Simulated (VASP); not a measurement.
# CmSe2 (P1) in VASP: notebook

The runs below take CmSe2 through single point, with PBE.

Program: VASP 6.6.1. These are calculated values, not measurements. Logs are shortened: lines on timing, memory, paths and dates and some standing lists are left out, and cuts for length are marked.

### 1 The cell of the first run

The typed cell holds 6 atoms: a = 4.161 Å, b = 4.183 Å, c = 8.499 Å, α = 90.38°, β = 89.54°, γ = 89.06°.

### 2 Single point, PBE, collinear spin

Input file INCAR:

```
SYSTEM = CmSe2
PREC = Accurate
ENCUT = 520
EDIFF = 1E-6
ISMEAR = -1
SIGMA = 0.0101
LREAL = .FALSE.
LASPH = .TRUE.
NELM = 150
ALGO = Normal
ISIF = 2
LWAVE = .FALSE.
LCHARG = .TRUE.
ISPIN = 2
MAGMOM = 0.01 0 -0.02 0.01 -7.26 7.33
LORBIT = 11
LMAXMIX = 6
GGA = PE
LELF = .TRUE.
LVHAR = .TRUE.
NBANDS = 43
```

Input file KPOINTS:

```
Automatic mesh
0
Gamma
  4 4 2
  0 0.5 0.5
```

Input file POSCAR:

```
CmSe2
1.0
    4.1606680000      0.0340940000      0.0166780000
    0.0340940000      4.1823450000     -0.0139230000
    0.0340760000     -0.0284480000      8.4983880000
Se Cm
4 2
Direct
    0.9943950000      0.9872460000      0.9872190000
    0.5439910000      0.5048210000      0.0032140000
    0.5189990000      0.0023050000      0.6083910000
    0.9946270000      0.5199870000      0.3781590000
    0.4848820000      0.9896990000      0.2794630000
    0.9966460000      0.5132420000      0.7294140000
```

Potentials or basis: VASP PAW PBE potentials, release 64 (Se, Cm).

The run is started by

```bash
$ cat potpaw_PBE.64/Se/POTCAR potpaw_PBE.64/Cm/POTCAR > POTCAR
$ mpirun -np 1 vasp_std > vasp.out
```

OUTCAR:

```text
SYSTEM = CmSe2
   PREC = Accurate
   ENCUT = 520
   EDIFF = 1E-6
   ISMEAR = -1
   LREAL = .FALSE.
   LASPH = .TRUE.
   NELM = 150
   ISIF = 2
   ISPIN = 2
   LORBIT = 11
   GGA = PE

 ion  position               nearest neighbor table
   1  0.994  0.987  0.987-   2 2.78   6 2.94   6 3.12
   2  0.544  0.505  0.003-   1 2.78   6 2.98   5 3.10
   3  0.519  0.002  0.608-   5 2.80   6 3.02   6 3.12
   4  0.995  0.520  0.378-   5 2.97   6 2.99   5 3.00   5 3.10
   5  0.485  0.990  0.279-   3 2.80   4 2.97   4 3.00   4 3.10   2 3.10
   6  0.997  0.513  0.729-   1 2.94   2 2.98   4 2.99   3 3.02   1 3.12   3 3.12

  LATTYP: Found a triclinic cell.
 ALAT       =     5.8512849664
 B/A-ratio  =     0.7148014771
 C/A-ratio  =     1.4524166879
 COS(alpha) =     0.0066434172
 COS(beta)  =     0.0104306312
 COS(gamma) =     0.7031881073

  Lattice vectors:

 A1 = (  -4.1265740000,   4.1482510000,  -0.0306010000)
 A2 = (   0.0340940000,   4.1823450000,  -0.0139230000)
 A3 = (  -0.0340760000,   0.0284480000,  -8.4983880000)

Analysis of symmetry for initial positions (statically):
=====================================================================
 Subroutine PRICEL returns:
 Original cell was already a primitive cell.

 Routine SETGRP: Setting up the symmetry group for a
 triclinic supercell.

 Subroutine GETGRP returns: Found  1 space group operations
 (whereof  1 operations were pure point group operations)
 out of a pool of  2 trial point group operations.

The static configuration has the point symmetry C_1 .

Analysis of symmetry for dynamics (positions and initial velocities):
=====================================================================
 Subroutine PRICEL returns:
 Original cell was already a primitive cell.

 Routine SETGRP: Setting up the symmetry group for a
 triclinic supercell.

 Subroutine GETGRP returns: Found  1 space group operations
 (whereof  1 operations were pure point group operations)
 out of a pool of  2 trial point group operations.

The dynamic configuration has the point symmetry C_1 .

Analysis of structural, dynamic, and magnetic symmetry:
=====================================================================
 Subroutine PRICEL returns:
 Original cell was already a primitive cell.

 Routine SETGRP: Setting up the symmetry group for a
 triclinic supercell.

 Subroutine GETGRP returns: Found  1 space group operations
 (whereof  1 operations were pure point group operations)
[... 140 lines left out ...]

 number of electron      60.0000002 magnetization       0.0000639

 Free energy of the ion-electron system (eV)
  ---------------------------------------------------
  ext. energy  EPLUGINS =         0.00000000
  ---------------------------------------------------
  free energy    TOTEN  =       -57.94212137 eV

  energy without entropy =      -57.94212137  energy(sigma->0) =      -57.94212137

 E-fermi :   6.7183     XC(G=0): -10.3728

 val. band max:        6.3963259503   @ k =  -0.2500  -0.3750   0.2500
 cond. band min:       7.0765155526   @ k =   0.0000  -0.1250   0.2500
 fundamental gap:      0.6801896023
 Fermi energy:         6.7183320794

 spin component 1

 k-point     1 :       0.0000    0.1250    0.2500
  band No.  band energies     occupation
      1     -45.2910      1.00000
      2     -41.5857      1.00000
      3     -15.1878      1.00000
      4     -15.1088      1.00000
      5     -15.0692      1.00000
      6     -12.6051      1.00000
[... 709 lines left out ...]
     41       9.5838      0.00000
     42       9.7107      0.00000
 Fermi energy:         6.7183320794

 spin component 2

 k-point     1 :       0.0000    0.1250    0.2500
  band No.  band energies     occupation
      1     -45.2924      1.00000
      2     -41.5833      1.00000
      3     -15.1925      1.00000
      4     -15.1188      1.00000
      5     -15.0800      1.00000
      6     -12.6040      1.00000
[... 709 lines left out ...]
     41       9.5557      0.00000
     42       9.8664      0.00000
 [bands above 42 left out]

------------------------ aborting loop because EDIFF is reached ----------------------------------------

  FORCE on cell =-STRESS in cart. coord.  units (eV):
  Direction    XX          YY          ZZ          XY          YZ          ZX
  --------------------------------------------------------------------------------------
  -------------------------------------------------------------------------------------
  Total       -1.1032656     -0.9886194      0.5527429     -0.6092315      0.5598095     -0.5242699
  in kB      -11.9539685    -10.7117686      5.9890121     -6.6010711      6.0655799     -5.6805050
  external PRESSURE =      -5.5589083 kB  Pullay stress =       0.0000000 kB

 VOLUME and BASIS-vectors are now :
 -----------------------------------------------------------------------------
  energy-cutoff  :      520.00
  volume of cell :      147.87
      direct lattice vectors                 reciprocal lattice vectors
     4.160668000  0.034094000  0.016678000     0.240365994 -0.001962667 -0.000970366
     0.034094000  4.182345000 -0.013923000    -0.001962667  0.239119004  0.000808311
     0.034076000 -0.028448000  8.498388000    -0.000474931  0.000395603  0.117672603

 POSITION                                       TOTAL-FORCE (eV/Angst)
 -----------------------------------------------------------------------------------
      4.20465      4.13482      8.39261         1.025498      0.543514      0.677849
      2.28069      2.12979      0.02936        -1.337050     -0.374733     -0.337979
      2.18019      0.01003      5.17897        -0.320790      0.197391      1.473780
      4.16893      2.19792      3.22309         0.149895     -0.356158     -0.587858
      2.06070      4.14784      2.36929         0.076492      0.284887     -0.665420
      4.18907      2.15978      6.20832         0.405955     -0.294901     -0.560372
 -----------------------------------------------------------------------------------
    total drift:                                0.000406     -0.000099     -0.000254

  FREE ENERGIE OF THE ION-ELECTRON SYSTEM (eV)
  ---------------------------------------------------
  free  energy   TOTEN  =       -57.9421213735 eV

  energy  without entropy=      -57.9421213735  energy(sigma->0) =      -57.94212137

 total charge

# of ion       s       p       d       f       tot
--------------------------------------------------
    1        1.499   2.237   0.039   0.000   3.776
    2        1.500   2.234   0.039   0.000   3.773
    3        1.444   2.423   0.019   0.000   3.887
    4        1.444   2.421   0.018   0.000   3.883
    5        2.143   6.253   0.629   7.060  16.085
    6        2.137   6.249   0.629   7.054  16.069
--------------------------------------------------
tot         10.167  21.817   1.375  14.114  47.473

 magnetization (x)

# of ion       s       p       d       f       tot
--------------------------------------------------
    1        0.001   0.001   0.001   0.000   0.002
    2       -0.000   0.002   0.000   0.000   0.003
    3       -0.001  -0.021   0.001   0.000  -0.021
    4        0.001   0.018  -0.002   0.000   0.017
    5       -0.021   0.115  -0.116  -6.667  -6.688
    6        0.020  -0.117   0.117   6.667   6.687
--------------------------------------------------
tot         -0.000  -0.001   0.000   0.001  -0.000
```

stdout:

```text
POSCAR found type information on POSCAR SeCm
 POSCAR found :  2 types and       6 ions
 scaLAPACK will be used
 LDA part: xc-table for (Slater+PW92), standard interpolation
 POSCAR, INCAR and KPOINTS ok, starting setup
 FFT: planning ... GRIDC
 FFT: planning ... GRID_SOFT
 FFT: planning ... GRID
 WAVECAR not read
 entering main loop
```

It took 9 min on 1 thread of Intel Xeon 6975P-C (Granite Rapids), shared host; peak memory 0.36 GiB.

What came out:

* Free energy: -57.9421 eV
* Pressure: -0.6 GPa
* Largest force: 1.521 eV/Å
* Band gap on the k mesh: zero (filled and empty bands overlap)
* Net moment: 0.00 μB per cell
* Site moments: Se +0.00, -0.02, +0.02 (each value once); Cm -6.69, +6.69 μB
* Valence electrons inside the program's atomic spheres: Se 3.78, 3.77, 3.89, 3.88; Cm 16.09, 16.07

Forces in eV/Å, atoms in the order of the input:
```
Se   1.025  0.544  0.678
Se  -1.337 -0.375 -0.338
Se  -0.321  0.197  1.474
Se   0.150 -0.356 -0.588
Cm   0.076  0.285 -0.665
Cm   0.406 -0.295 -0.560
```

Levels at points of the mesh, in eV from the Fermi level:
Spin up:
| k point | band 26 | band 27 | band 28 | band 29 | band 30 | band 31 | band 32 | band 33 | band 34 | band 35 |
| --- | --- | --- | --- | --- | --- | --- | --- | --- | --- | --- |
| (0.00, 0.12, 0.25) | -1.95 | -1.62 | -1.14 | -0.99 | 0.40 | 0.55 | 0.84 | 1.13 | 1.15 | 1.24 |
Spin down:
| k point | band 28 | band 29 | band 30 | band 31 | band 32 | band 33 |
| --- | --- | --- | --- | --- | --- | --- |
| (0.00, 0.12, 0.25) | -1.01 | -0.91 | 0.37 | 0.44 | 0.81 | 1.10 |

Caveat: the k points lie up to 0.38 Å⁻¹ apart, too coarse for converged energies and pressures of a metal; the magnetic or orbital state may not be the lowest; spin-orbit coupling is left out, which moves the levels of the heavy elements; forces of over 1 eV/Å act on the atoms, so gaps and moduli don't describe the material at rest.

### 3 Single point, PBE, collinear spin

Changes to INCAR since step 2:

```diff
@@ -3,3 +3,3 @@
 ENCUT = 520
-EDIFF = 1E-6
+EDIFF = 1E-7
 ISMEAR = -1
@@ -14,3 +14,3 @@
 ISPIN = 2
-MAGMOM = 0.01 0 -0.02 0.01 -7.26 7.33
+MAGMOM = 0 0 0 0 7 7
 LORBIT = 11
```

KPOINTS is that of step 2.

POSCAR is that of step 2.

Potentials or basis: VASP PAW PBE potentials, release 64 (Se, Cm).

The run is started by

```bash
$ cat potpaw_PBE.64/Se/POTCAR potpaw_PBE.64/Cm/POTCAR > POTCAR
$ mpirun -np 1 vasp_std > vasp.out
```

Wall time 13 min (1 thread of Intel Xeon 6975P-C (Granite Rapids), shared host); peak memory 0.37 GiB.

It converged, with:

* Free energy: -57.9407 eV
* Pressure: -0.6 GPa
* Largest force: 1.507 eV/Å
* Band gap on the k mesh: zero (filled and empty bands overlap)
* Net moment: 14.00 μB per cell
* Site moments: Se +0.00, -0.03 (each value once); Cm +6.72 μB
* Valence electrons inside the program's atomic spheres: Se 3.78, 3.77, 3.89, 3.88; Cm 16.08, 16.07

Forces in eV/Å, atoms in the order of the input:
```
Se   1.028  0.548  0.673
Se  -1.344 -0.379 -0.334
Se  -0.321  0.199  1.459
Se   0.152 -0.352 -0.577
Cm   0.079  0.286 -0.699
Cm   0.405 -0.302 -0.522
```

Stress tensor (GPa, compression positive):
```
-1.23 -0.66 -0.59
-0.66 -1.11  0.62
-0.59  0.62  0.58
```

Levels at points of the mesh, in eV from the Fermi level:
Spin up:
```tsv
k point	band 35	band 36	band 37	band 38	band 39	band 40
(0.00, 0.12, 0.25)	-1.01	-0.74	0.43	0.59	0.75	2.02
```
Spin down:
| k point | band 21 | band 22 | band 23 | band 24 | band 25 | band 26 |
| --- | --- | --- | --- | --- | --- | --- |
| (0.00, 0.12, 0.25) | -1.42 | -1.29 | 0.24 | 0.30 | 0.68 | 0.99 |

Caveat: the k points lie up to 0.38 Å⁻¹ apart, too coarse for converged energies and pressures of a metal; the magnetic or orbital state may not be the lowest; spin-orbit coupling is left out, which moves the levels of the heavy elements; forces of over 1 eV/Å act on the atoms, so gaps and moduli don't describe the material at rest. With open d or f shells a metallic result of PBE can be an artefact of self-interaction; +U or a hybrid may open a gap.

The gap in the log of VASP goes by the Fermi energy; the results here count the filled bands.